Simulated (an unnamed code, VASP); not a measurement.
# Two plane-wave programs on C13O

```
C O
1.0
     4.93269    0.00000    0.00000
     0.00000    8.52230    0.00000
     0.00000    0.00000   22.94161
C O
13 1
Direct
  0.00000 0.00000 0.17436
  0.50000 0.00000 0.17436
  0.25000 0.00000 0.20539
  0.75000 0.00000 0.20539
  0.25000 0.00000 0.26746
  0.75000 0.00000 0.26746
  0.00000 0.00000 0.29771
  0.50000 0.00000 0.29771
  0.00000 0.00000 0.36262
  0.50000 0.00000 0.36262
  0.25000 0.00000 0.38975
  0.75000 0.00000 0.38975
  0.12500 0.90912 0.54668
  0.12500 0.09088 0.54668
```

Alike in both runs: task single point; functional PBE; k mesh 6 × 3 × 1; occupations gaussian, width 0.1 eV; no spin polarisation.

|  | VASP | unnamed code |
| --- | --- | --- |
| version | VASP 6.6.1 | unnamed code |
| potentials or method | VASP PAW PBE potentials, release 64 (C, O) | scalar-relativistic, plane waves, PAW |
| plane-wave cutoff (eV) | 520 | 420 |
| valence electrons in the cell | 58 | 58 |

VASP gave:

| Item | Value |
| --- | --- |
| gap on the k mesh at the Fermi level (eV) | 0.09 |
| least direct gap on the mesh (eV) | 0.09 |
| rms of the force components (eV/Å) | 2.803 |

Task: Estimate the unnamed code's values.

Result: gap on the k mesh at the Fermi level (eV): 0.09; least direct gap on the mesh (eV): 0.09; rms of the force components (eV/Å): 2.830.

Atom by atom the forces differ by 0.031 eV/Å (rms over components).

Time and hardware:

|  | VASP | unnamed code |
| --- | --- | --- |
| wall time | not given | 19 s |
| run on | 1 core | 1 thread |
| processor | Intel Xeon Platinum 8488C (Sapphire Rapids) | AMD EPYC 9R45 (Zen 5) |
| launch command | `mpirun -np 1 vasp_std > vasp.out` | `dft run input.yaml --threads 1 --pin off --max-ram 3072MiB --backend cpu --events-out ev --progress --plain --runs-dir out` |

Each run was timed once on a host shared with other jobs, which can slow it. A run may also have computed things that aren't shown. The unnamed code was a development build.
